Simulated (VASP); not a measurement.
# CaBr in VASP: notebook, part 2 of 2

VASP 6.6.1.

## Step 3: Single point, PBE

File INCAR:

```
SYSTEM = CaBr
ALGO = Normal
EDIFF = 1E-6
ENCUT = 520
GGA = PE
ISIF = 2
ISMEAR = 1
LASPH = .TRUE.
LCHARG = .FALSE.
LREAL = .FALSE.
LWAVE = .FALSE.
NBANDS = 16
NELM = 60
PREC = Accurate
SIGMA = 0.1
```

File KPOINTS:

```
k-points
0
G
  10 10 8
  0 0 0
```

File POSCAR:

```
CaBr
1.0
    3.9170223800      0.0000000000      0.0000000000
   -1.9585111900      3.3922408900      0.0000000000
    0.0000000000      0.0000000000      4.3410340000
Ca Br
1 1
Direct
   -0.0147395193     -0.0294790386      0.0000000000
    0.3333333302      0.6666666706      0.5000000000
```

Potentials or basis: VASP PAW PBE potentials, release 64 (Ca_sv, Br).

The run is started by

```bash
> cat potpaw_PBE.64/Ca_sv/POTCAR potpaw_PBE.64/Br/POTCAR > POTCAR
> mpirun -np 1 vasp_std > vasp.out
```

OUTCAR:

```text
SYSTEM = CaBr
   EDIFF = 1E-6
   ENCUT = 520
   GGA = PE
   ISIF = 2
   ISMEAR = 1
   LASPH = .TRUE.
   LREAL = .FALSE.
   NELM = 60
   PREC = Accurate

 ion  position               nearest neighbor table
   1  0.985  0.971  0.000-
   2  0.333  0.667  0.500-

  LATTYP: Found a hexagonal cell.
 ALAT       =     3.9170223800
 C/A-ratio  =     1.1082484548

  Lattice vectors:

 A1 = (   3.9170223800,   0.0000000000,   0.0000000000)
 A2 = (  -1.9585111900,   3.3922408900,   0.0000000000)
 A3 = (   0.0000000000,   0.0000000000,   4.3410340000)

Analysis of symmetry for initial positions (statically):
=====================================================================
 Subroutine PRICEL returns:
 Original cell was already a primitive cell.

 Routine SETGRP: Setting up the symmetry group for a
 hexagonal supercell.

 Subroutine GETGRP returns: Found  4 space group operations
 (whereof  4 operations were pure point group operations)
 out of a pool of 24 trial point group operations.

The static configuration has the point symmetry C_2v.

Analysis of symmetry for dynamics (positions and initial velocities):
[... 161 lines left out ...]

 val. band max:        4.6663304528   @ k =   0.4000   0.2000   0.5000
 cond. band min:       4.6743436397   @ k =   0.2000   0.2000   0.3750
 fundamental gap:      0.0080131869
 Fermi energy:         4.6669282194

 k-point     1 :       0.0000    0.0000    0.0000
  band No.  band energies     occupation
      1     -37.7327      2.00000
      2     -18.8007      2.00000
      3     -18.6868      2.00000
      4     -18.6779      2.00000
      5     -12.9629      2.00000
      6      -0.9026      2.00000
[... 433 lines left out ...]
      3     -18.7833      2.00000
      4     -18.7111      2.00000
      5     -12.6639      2.00000
      6      -1.7386      2.00000
[... 8 lines left out ...]
     15      10.5072      0.00000
     16      10.9040      0.00000

 [... further k-points ...]

------------------------ aborting loop because EDIFF is reached ----------------------------------------

  FORCE on cell =-STRESS in cart. coord.  units (eV):
  Direction    XX          YY          ZZ          XY          YZ          ZX
  --------------------------------------------------------------------------------------
  -------------------------------------------------------------------------------------
  Total        0.1165120      0.0446895      0.3644639      0.0000000      0.0000000      0.0000000
  in kB        3.2362740      1.2413104     10.1234636      0.0000000      0.0000000      0.0000000
  external PRESSURE =       4.8670160 kB  Pullay stress =       0.0000000 kB

 VOLUME and BASIS-vectors are now :
 -----------------------------------------------------------------------------
  energy-cutoff  :      520.00
  volume of cell :       57.68
      direct lattice vectors                 reciprocal lattice vectors
     3.917022380  0.000000000  0.000000000     0.255295963  0.147395193  0.000000000
    -1.958511190  3.392240890  0.000000000     0.000000000  0.294790386  0.000000000
     0.000000000  0.000000000  4.341034000     0.000000000  0.000000000  0.230359864

 POSITION                                       TOTAL-FORCE (eV/Angst)
 -----------------------------------------------------------------------------------
      1.95851      3.29224      0.00000         0.000000      0.086315      0.000000
     -0.00000      2.26149      2.17052        -0.000000     -0.086315      0.000000
 -----------------------------------------------------------------------------------
    total drift:                                0.000013      0.000210     -0.000000

  FREE ENERGIE OF THE ION-ELECTRON SYSTEM (eV)
  ---------------------------------------------------
  free  energy   TOTEN  =        -6.0259525216 eV

  energy  without entropy=       -6.0241587826  energy(sigma->0) =       -6.02535461
```

Wall time 50 s (1 thread of Intel Xeon 6975P-C (Granite Rapids), shared host); peak memory 0.28 GiB.

What came out:

* Free energy: -6.0260 eV
* Pressure: 0.5 GPa
* Largest force: 0.086 eV/Å
* Band gap on the k mesh: zero (an odd number of electrons rules out a gap without spin polarisation)

Forces on the atoms (eV/Å):
```
Ca   0.000  0.086  0.000
Br   0.000 -0.086  0.000
```

Levels at points of the mesh, in eV from the Fermi level:
```
           k point  band 7  band 8  band 9  band 10  band 11  band 12
(0.00, 0.00, 0.00)   -4.61   -4.58   -1.84     0.52     2.22     2.38
(0.50, 0.00, 0.00)   -5.54   -4.96   -0.11     1.18     2.30     2.54
(0.00, 0.50, 0.00)   -5.47   -5.00   -0.10     1.19     2.20     2.23
(0.00, 0.00, 0.50)   -4.59   -4.45    0.93     1.64     1.64     2.02
(0.50, 0.00, 0.50)   -6.23   -5.09   -0.35     1.70     2.76     3.46
(0.00, 0.50, 0.50)   -6.27   -5.17   -0.31     1.76     2.70     3.53
```

Caveat: an odd number of electrons without spin polarisation forces a metal; a magnetic or distorted state may lie lower.

## Step 4: Single point, PBE

File INCAR:

```
ALGO     = Normal         # electronic algorithm
EDIFF    = 1E-6           # SCF threshold, eV
ENCUT    = 520            # plane-wave cutoff, eV
GGA      = PE             # functional
ISIF     = 2              # what is computed and relaxed
ISMEAR   = 1              # smearing method
LASPH    = True           # aspherical terms in the spheres
LCHARG   = False          # write CHGCAR
LREAL    = False          # projectors in reciprocal space
LWAVE    = False          # write WAVECAR
NBANDS   = 16             # bands
NELM     = 60             # most SCF steps
PREC     = Accurate       # precision mode
SIGMA    = 0.1            # smearing width, eV
```

File KPOINTS:

```
k-points
0
Gamma
  10 10 8
```

POSCAR, as its differences from that of step 3:

```diff
@@ -8,3 +8,3 @@
 Direct
-   -0.0147395193     -0.0294790386      0.0000000000
+   -0.0073697596     -0.0147395193      0.0000000000
     0.3333333302      0.6666666706      0.5000000000
```

The run is started by

```bash
> cat potpaw_PBE.64/Ca_sv/POTCAR potpaw_PBE.64/Br/POTCAR > POTCAR
> mpirun -np 1 vasp_std > vasp.out
```

Wall time 60 s (1 thread of Intel Xeon 6975P-C (Granite Rapids), shared host); peak memory 0.28 GiB.

The run converged. Its results:

* Free energy: -6.0293 eV
* Pressure: 0.4 GPa
* Largest force: 0.045 eV/Å
* Band gap on the k mesh: zero (an odd number of electrons rules out a gap without spin polarisation)

Forces on the atoms (eV/Å):
```
Ca   0.000  0.045  0.000
Br   0.000 -0.045  0.000
```

Stress tensor (GPa, compression positive):
```
0.23 0.00 0.00
0.00 0.13 0.00
0.00 0.00 0.93
```

Levels at points of the mesh, in eV from the Fermi level:
| k point | band 5 | band 6 | band 7 | band 8 | band 9 | band 10 | band 11 | band 12 | band 13 | band 14 |
| --- | --- | --- | --- | --- | --- | --- | --- | --- | --- | --- |
| (0.00, 0.00, 0.00) | -17.63 | -5.57 | -4.60 | -4.58 | -1.84 | 0.52 | 2.26 | 2.34 | 2.77 | 2.85 |
| (0.50, 0.00, 0.00) | -17.25 | -6.92 | -5.52 | -4.96 | -0.11 | 1.18 | 2.30 | 2.47 | 2.91 | 3.59 |
| (0.00, 0.50, 0.00) | -17.26 | -6.89 | -5.48 | -4.98 | -0.11 | 1.18 | 2.26 | 2.30 | 2.87 | 3.60 |
| (0.00, 0.00, 0.50) | -17.43 | -7.12 | -4.55 | -4.49 | 0.96 | 1.62 | 1.63 | 2.04 | 2.46 | 2.58 |
| (0.50, 0.00, 0.50) | -17.25 | -6.53 | -6.23 | -5.10 | -0.34 | 1.72 | 2.77 | 3.50 | 3.55 | 4.11 |
| (0.00, 0.50, 0.50) | -17.24 | -6.52 | -6.25 | -5.14 | -0.32 | 1.74 | 2.73 | 3.54 | 3.54 | 4.07 |

Caveat: an odd number of electrons without spin polarisation forces a metal; a magnetic or distorted state may lie lower.

## Step 5: Single point, PBE

File INCAR:

```
PREC = Accurate
ENCUT = 520
EDIFF = 1E-6
ISMEAR = 1
SIGMA = 0.1
LREAL = False
LASPH = True
NELM = 60
ALGO = Normal
ISIF = 2
LWAVE = False
LCHARG = False
GGA = PE
NBANDS = 16
```

File KPOINTS:

```
regular mesh
0
Gamma
  10 10 8
```

POSCAR, as its differences from that of step 4:

```diff
@@ -8,3 +8,3 @@
 Direct
-   -0.0073697596     -0.0147395193      0.0000000000
+    0.0073697596      0.0147395193      0.0000000000
     0.3333333302      0.6666666706      0.5000000000
```

Potentials or basis: VASP PAW PBE potentials, release 64 (Ca_sv, Br).

The run is started by

```bash
> cat potpaw_PBE.64/Ca_sv/POTCAR potpaw_PBE.64/Br/POTCAR > POTCAR
> mpirun -np 1 vasp_std > vasp.out
```

OUTCAR:

```text
PREC = Accurate
   ENCUT = 520
   EDIFF = 1E-6
   ISMEAR = 1
   LREAL = False
   LASPH = True
   NELM = 60
   ISIF = 2
   GGA = PE

 ion  position               nearest neighbor table
   1  0.007  0.015  0.000-
   2  0.333  0.667  0.500-

  LATTYP: Found a hexagonal cell.
 ALAT       =     3.9170223800
 C/A-ratio  =     1.1082484548

  Lattice vectors:

 A1 = (   3.9170223800,   0.0000000000,   0.0000000000)
 A2 = (  -1.9585111900,   3.3922408900,   0.0000000000)
 A3 = (   0.0000000000,   0.0000000000,   4.3410340000)

Analysis of symmetry for initial positions (statically):
=====================================================================
 Subroutine PRICEL returns:
 Original cell was already a primitive cell.

 Routine SETGRP: Setting up the symmetry group for a
 hexagonal supercell.

 Subroutine GETGRP returns: Found  4 space group operations
 (whereof  4 operations were pure point group operations)
 out of a pool of 24 trial point group operations.

The static configuration has the point symmetry C_2v.

Analysis of symmetry for dynamics (positions and initial velocities):
[... 157 lines left out ...]

  energy without entropy =       -6.02728283  energy(sigma->0) =       -6.02854952

 E-fermi :   4.6654     XC(G=0):  -8.8083

 val. band max:        4.6598836673   @ k =   0.3000   0.1000   0.1250
 cond. band min:       4.6662537794   @ k =   0.4000   0.2000   0.5000
 fundamental gap:      0.0063701121
 Fermi energy:         4.6654419013

 k-point     1 :       0.0000    0.0000    0.0000
  band No.  band energies     occupation
      1     -37.7332      2.00000
      2     -18.8005      2.00000
      3     -18.6854      2.00000
      4     -18.6802      2.00000
      5     -12.9614      2.00000
      6      -0.9003      2.00000
[... 433 lines left out ...]
      3     -18.7725      2.00000
      4     -18.7199      2.00000
      5     -12.6706      2.00000
      6      -1.6837      2.00000
[... 8 lines left out ...]
     15      10.2296      0.00000
     16      10.9328      0.00000

 [... further k-points ...]

------------------------ aborting loop because EDIFF is reached ----------------------------------------

  FORCE on cell =-STRESS in cart. coord.  units (eV):
  Direction    XX          YY          ZZ          XY          YZ          ZX
  --------------------------------------------------------------------------------------
  -------------------------------------------------------------------------------------
  Total        0.0441101      0.0872633      0.3364548      0.0000000      0.0000000      0.0000000
  in kB        1.2252154      2.4238537      9.3454764      0.0000000      0.0000000      0.0000000
  external PRESSURE =       4.3315152 kB  Pullay stress =       0.0000000 kB

 VOLUME and BASIS-vectors are now :
 -----------------------------------------------------------------------------
  energy-cutoff  :      520.00
  volume of cell :       57.68
      direct lattice vectors                 reciprocal lattice vectors
     3.917022380  0.000000000  0.000000000     0.255295963  0.147395193  0.000000000
    -1.958511190  3.392240890  0.000000000     0.000000000  0.294790386  0.000000000
     0.000000000  0.000000000  4.341034000     0.000000000  0.000000000  0.230359864

 POSITION                                       TOTAL-FORCE (eV/Angst)
 -----------------------------------------------------------------------------------
     -0.00000      0.05000      0.00000        -0.000000     -0.050321      0.000000
     -0.00000      2.26149      2.17052         0.000000      0.050321      0.000000
 -----------------------------------------------------------------------------------
    total drift:                                0.000013     -0.000055     -0.000000

  FREE ENERGIE OF THE ION-ELECTRON SYSTEM (eV)
  ---------------------------------------------------
  free  energy   TOTEN  =        -6.0291828659 eV

  energy  without entropy=       -6.0272828286  energy(sigma->0) =       -6.02854952
```

OSZICAR:

```text
N       E                     dE             d eps       ncg     rms          rms(c)
DAV:   1     0.121371399020E+03    0.12137E+03   -0.76612E+03  4960   0.943E+02
DAV:   2    -0.502152205670E-01   -0.12142E+03   -0.11599E+03  6328   0.243E+02
DAV:   3    -0.580821729336E+01   -0.57580E+01   -0.56955E+01  6856   0.501E+01
DAV:   4    -0.605963434265E+01   -0.25142E+00   -0.25118E+00  6800   0.898E+00
DAV:   5    -0.606155586235E+01   -0.19215E-02   -0.19207E-02  6760   0.799E-01    0.466E+00
DAV:   6    -0.602758777438E+01    0.33968E-01   -0.63330E-02  6256   0.201E+00    0.295E+00
DAV:   7    -0.603015245993E+01   -0.25647E-02   -0.76685E-02  6480   0.233E+00    0.225E-01
DAV:   8    -0.602900136840E+01    0.11511E-02   -0.73346E-03  5888   0.739E-01    0.677E-02
DAV:   9    -0.602916301562E+01   -0.16165E-03   -0.47481E-04  6664   0.159E-01    0.336E-02
DAV:  10    -0.602917377303E+01   -0.10757E-04   -0.34654E-05  5472   0.509E-02    0.101E-02
DAV:  11    -0.602918311930E+01   -0.93463E-05   -0.15382E-05  5616   0.262E-02    0.150E-03
DAV:  12    -0.602918286588E+01    0.25342E-06   -0.13383E-07  4960   0.315E-03
   1 F= -.60291829E+01 E0= -.60285495E+01  d E =-.190004E-02
```

Run time: 56 s. Hardware: 1 thread of Intel Xeon 6975P-C (Granite Rapids), shared host; peak memory 0.28 GiB.

What came out:

| Quantity | Value |
| --- | --- |
| Free energy | -6.0292 eV |
| Pressure | 0.4 GPa |
| Largest force | 0.050 eV/Å |
| Band gap on the k mesh | zero (an odd number of electrons rules out a gap without spin polarisation) |

Forces in eV/Å, atoms in the order of the input:
```
Ca   0.000 -0.050  0.000
Br   0.000  0.050  0.000
```

Caveat: an odd number of electrons without spin polarisation forces a metal; a magnetic or distorted state may lie lower.

## Step 6: Single point, PBE

File INCAR:

```
ALGO = Normal ; EDIFF = 1E-6
ENCUT = 520 ; GGA = PE
ISIF = 2 ; ISMEAR = 1
LASPH = True ; LCHARG = False
LREAL = False ; LWAVE = False
NBANDS = 16 ; NELM = 100
PREC = Accurate ; SIGMA = 0.1
```

File KPOINTS:

```
k-points
0
Gamma
  10 10 8
```

POSCAR, as its differences from that of step 5:

```diff
@@ -8,3 +8,3 @@
 Direct
-    0.0073697596      0.0147395193      0.0000000000
+    0.0147395193      0.0294790386      0.0000000000
     0.3333333302      0.6666666706      0.5000000000
```

Potentials or basis: VASP PAW PBE potentials, release 64 (Ca_sv, Br).

The run is started by

```bash
> cat potpaw_PBE.64/Ca_sv/POTCAR potpaw_PBE.64/Br/POTCAR > POTCAR
> mpirun -np 1 vasp_std > vasp.out
```

Wall time 58 s (1 thread of Intel Xeon 6975P-C (Granite Rapids), shared host); peak memory 0.28 GiB.

The run converged. Its results:

```yaml
Free_energy: -6.0253 eV
Pressure: 0.5 GPa
Largest_force: 0.106 eV/Å
Band_gap_on_the_k_mesh: zero (an odd number of electrons rules out a gap without spin polarisation)
```

Forces in eV/Å, atoms in the order of the input:
```
Ca   0.000 -0.106  0.000
Br   0.000  0.106  0.000
```

Stress tensor (GPa, compression positive):
```
0.10 0.00 0.00
0.00 0.36 0.00
0.00 0.00 1.03
```

Levels at points of the mesh, in eV from the Fermi level:
```tsv
k point	band 7	band 8	band 9	band 10	band 11	band 12
(0.00, 0.00, 0.00)	-4.61	-4.58	-1.84	0.52	2.23	2.37
(0.50, 0.00, 0.00)	-5.49	-4.99	-0.09	1.18	2.21	2.37
(0.00, 0.50, 0.00)	-5.56	-4.95	-0.13	1.19	2.34	2.61
(0.00, 0.00, 0.50)	-4.59	-4.46	0.93	1.60	1.68	2.02
(0.50, 0.00, 0.50)	-6.25	-5.14	-0.33	1.73	2.71	3.50
(0.00, 0.50, 0.50)	-6.22	-5.07	-0.36	1.71	2.79	3.48
```

Caveat: an odd number of electrons without spin polarisation forces a metal; a magnetic or distorted state may lie lower.

## Step 7: Overview

| cell | gap on the mesh (eV) | pressure (GPa) | largest force (eV/Å) |
| --- | --- | --- | --- |
| as given, atomic positions A | none | 0.4 | - |
| as given, atomic positions B | none | 0.5 | 0.09 |
| as given, atomic positions C | none | 0.4 | 0.05 |
| as given, atomic positions D | none | 0.4 | 0.05 |
| as given, atomic positions E | none | 0.5 | 0.11 |

Alike in all rows: task single point; level PBE; potentials or basis VASP PAW PBE potentials, release 64 (Ca_sv, Br); no spin polarisation; k mesh 10 × 10 × 8; cutoff (eV) 520; smearing methfessel-paxton 0.1 eV.

Caveats: an odd number of electrons without spin polarisation forces a metal; a magnetic or distorted state may lie lower.

Absolute energies hang on the potentials; compare differences alone.
